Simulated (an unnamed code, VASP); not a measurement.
**AgOsC4N4: VASP beside the unnamed code**

INCAR

```
PREC     = Accurate       # precision mode
ENCUT    = 700            # plane-wave cutoff, eV
EDIFF    = 1E-6           # SCF threshold, eV
ISMEAR   = 0              # smearing method
SIGMA    = 0.1            # smearing width, eV
LREAL    = F              # projectors in reciprocal space
LASPH    = T              # aspherical terms in the spheres
NELM     = 200            # most SCF steps
ALGO     = Normal         # electronic algorithm
ISIF     = 2              # what is computed and relaxed
LWAVE    = F              # write WAVECAR
LCHARG   = F              # write CHGCAR
ISPIN    = 2              # spin polarisation
MAGMOM   = 0 1 0 0 0 0 0 0 0 0 # initial moments
LORBIT   = 11             # projections on sites
LMAXMIX  = 4              # l up to which the mixer works
GGA      = PE             # functional
NBANDS   = 50             # bands
GGA_COMPAT= F
```

Contents of KPOINTS:

```
regular mesh
0
Gamma
  4 4 4
```

File POSCAR:

```
AgOsC4N4
1.0
    5.9778846900      0.0000000000      0.0000000000
    0.0000000000      5.9778846900      0.0000000000
    0.0000000000      0.0000000000      5.9778846900
Ag Os C N
1 1 4 4
Direct
    0.0000000000      0.0000000000      0.0000000000
    0.5000000000      0.5000000000      0.5000000000
    0.1952868500      0.1952868500      0.1952868500
    0.1952868500      0.8047131500      0.8047131500
    0.8047131500      0.1952868500      0.8047131500
    0.8047131500      0.8047131500      0.1952868500
    0.3082866500      0.3082866500      0.3082866500
    0.3082866500      0.6917133500      0.6917133500
    0.6917133500      0.3082866500      0.6917133500
    0.6917133500      0.6917133500      0.3082866500
```

Input for the unnamed code:

```yaml
crystal:
  lattice:
    - [5.97788469, 0.0, 0.0]
    - [0.0, 5.97788469, 0.0]
    - [0.0, 0.0, 5.97788469]
  atoms:
    - { symbol: Ag, position: [0.0, 0.0, 0.0] }
    - { symbol: Os, position: [0.5, 0.5, 0.5], spin: 1.0 }
    - { symbol: C, position: [0.19528685, 0.19528685, 0.19528685] }
    - { symbol: C, position: [0.19528685, 0.80471315, 0.80471315] }
    - { symbol: C, position: [0.80471315, 0.19528685, 0.80471315] }
    - { symbol: C, position: [0.80471315, 0.80471315, 0.19528685] }
    - { symbol: "N", position: [0.30828665, 0.30828665, 0.30828665] }
    - { symbol: "N", position: [0.30828665, 0.69171335, 0.69171335] }
    - { symbol: "N", position: [0.69171335, 0.30828665, 0.69171335] }
    - { symbol: "N", position: [0.69171335, 0.69171335, 0.30828665] }
basis:
  ecutwfc: 420
kpoints:
  mp_grid: { grid: [4, 4, 4] }
hamiltonian:
  xc: pbe
scf:
  occupations: { method: gaussian, width: 0.1 }
  lower_state_search: "off"
output:
  forces: true
  stress: true
  eigenvalues: true
  populations: true
magnetization:
  spin_polarized: true
```

Alike in both runs: task single point; functional PBE; k mesh 4 × 4 × 4; occupations gaussian, width 0.1 eV; collinear spin.

```csv
,VASP,unnamed code
version,VASP 6.6.1,unnamed code
potentials or method,"VASP PAW PBE potentials, release 64 (Ag_sv_GW, Os_sv_GW, C, N)","scalar-relativistic, plane waves, PAW"
plane-wave cutoff (eV),700,420
valence electrons in the cell,71,71
```

The unnamed code gave:

- gap on the k mesh at the Fermi level (eV): none
- pressure (GPa): 2.1
- rms of the force components (eV/Å): 0.941
- net moment per atom (μB): 0.10
- size of the moment on the site where the two differ most (μB): 0.41

**Question.** Estimate VASP's values.

**Answer.** gap on the k mesh at the Fermi level (eV): none; pressure (GPa): 2.4; rms of the force components (eV/Å): 1.076; net moment per atom (μB): 0.10; size of the moment on the site where the two differ most (μB): 0.62.

Site moments also hang on the region over which each program counts them. Atom by atom the forces differ by 0.174 eV/Å (rms over components). A gap of «none» marks a metal or a gap that the smearing closes. The functional is the same, so the differences come from potentials, cutoffs and numerics.

Neither program's run includes spin-orbit coupling. Noted on VASP's run: the standard files for N, O and F lose accuracy on very short bonds.

Time and hardware:

|  | VASP | unnamed code |
| --- | --- | --- |
| wall time | not given | 24 s |
| run on | 1 core | 1 thread |
| processor | AMD EPYC 9R14 (Zen 4) | Intel Xeon Platinum 8223CL (Skylake/Cascade Lake) |
| launch command | `mpirun -np 1 vasp_std > vasp.out` | `dft run input.yaml --threads 1 --pin off --max-ram 2560MiB --backend cpu --events-out ev --progress --plain --runs-dir out` |

Each run was timed once on a shared host, so it is rough. A run may also have computed things that aren't shown. The unnamed code was a development build.
